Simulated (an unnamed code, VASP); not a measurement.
# TiAl3 in VASP and in the unnamed code

POSCAR

```
TiAl3
1.0
    2.8116683263     -0.0196588470     -0.0186566057
   -0.0324080002      4.6421640465     -0.0100864170
   -0.0321977504     -0.0105593121      4.9349421324
Ti Al
1 3
Direct
   -0.0267402667      0.4885473599      0.1760357973
    0.5033607929      0.5236931408      0.6745434641
    0.4735485346      0.0418715234      0.3082792194
    0.0048113747     -0.0030813399      0.8463180768
```

Contents of INCAR.step1:

```
SYSTEM = TiAl3
PREC     = Accurate       ! precision mode
ENCUT    = 520            ! plane-wave cutoff, eV
ISMEAR   = 0              ! smearing method
SIGMA    = 0.1            ! smearing width, eV
LREAL    = .False.        ! projectors in reciprocal space
LASPH    = .True.         ! aspherical terms in the spheres
NELM     = 60             ! most SCF steps
NBANDS   = 18             ! bands
GGA      = PE             ! functional
ALGO     = Normal         ! electronic algorithm
EDIFF    = 1E-4           ! SCF threshold, eV
LWAVE    = .True.         ! write WAVECAR
LCHARG   = .False.        ! write CHGCAR
```

INCAR.step2

```
SYSTEM = TiAl3
PREC     = Accurate       ! precision mode
ENCUT    = 520            ! plane-wave cutoff, eV
EDIFF    = 1E-7           ! SCF threshold, eV
ISMEAR   = 0              ! smearing method
SIGMA    = 0.1            ! smearing width, eV
LREAL    = .False.        ! projectors in reciprocal space
LASPH    = .True.         ! aspherical terms in the spheres
NELM     = 60             ! most SCF steps
ALGO     = Normal         ! electronic algorithm
ISIF     = 2              ! what is computed and relaxed
LWAVE    = .False.        ! write WAVECAR
LCHARG   = .True.         ! write CHGCAR
METAGGA  = R2SCAN         ! meta-GGA
LMIXTAU  = .True.       
LELF     = .True.         ! ELF
LVHAR    = .True.       
NBANDS   = 18             ! bands
ISTART   = 1
```

File KPOINTS:

```
Automatic mesh
0
Gamma
  1 1 1
  0 0 0
```

Input for the unnamed code:

```yaml
crystal:
  lattice:
    - [2.8116683263, -0.019658847, -0.0186566057]
    - [-0.0324080002, 4.6421640465, -0.010086417]
    - [-0.0321977504, -0.0105593121, 4.9349421324]
  atoms:
    - { symbol: Ti, position: [-0.0267402667, 0.4885473599, 0.1760357973] }
    - { symbol: Al, position: [0.5033607929, 0.5236931408, 0.6745434641] }
    - { symbol: Al, position: [0.4735485346, 0.0418715234, 0.3082792194] }
    - { symbol: Al, position: [0.0048113747, -0.0030813399, 0.8463180768] }
basis:
  ecutwfc: 500
kpoints:
  mp_grid: { grid: [1, 1, 1] }
hamiltonian:
  xc: r2scan
scf:
  occupations: { method: gaussian, width: 0.1 }
output:
  forces: true
  stress: true
  eigenvalues: true
```

Change from the starting cell: kmesh displaced: [1, 1, 1] Gamma-centred.

Alike in both runs: task single point; functional r2SCAN; k mesh 1 × 1 × 1; occupations gaussian, width 0.1 eV; no spin polarisation.

```csv
,VASP,unnamed code
version,VASP 6.6.1,unnamed code
potentials or method,"VASP PAW PBE potentials, release 64 (Ti_sv, Al)","scalar-relativistic, plane waves, PAW"
plane-wave cutoff (eV),520,500
valence electrons in the cell,21,21
```

```csv
,VASP,unnamed code,unnamed code less VASP
pressure (GPa),-8.1,-7.8,+0.27
"traceless stress, the component that is largest in VASP (GPa)",-93.80,-93.70,+0.102
rms of the force components (eV/Å),1.808,1.809,+0.0007
```

VASP's potentials were made for PBE, not for r2SCAN. Atom by atom the forces differ by 0.003 eV/Å (rms over components). The functional is the same, so the differences come from potentials, cutoffs and numerics.

The k mesh is coarse, so the values compare programs but aren't converged.

Time and hardware:

|  | VASP | unnamed code |
| --- | --- | --- |
| wall time | not given | 8.2 s |
| run on | 1 core | 1 thread |
| processor | AMD EPYC 7R13 | Intel Xeon at 2.5 GHz (Skylake/Cascade Lake) |
| launch command | `mpirun -np 1 vasp_gam > vasp.out` | `dft run input.yaml --threads 1 --pin off --max-ram 2560MiB --backend cpu --events-out ev --progress --plain --runs-dir out` |

Each run was timed once on a host shared with other jobs, which can slow it. A time includes anything else that the run computed. The unnamed code was a development build. These times show the scale of the cost.
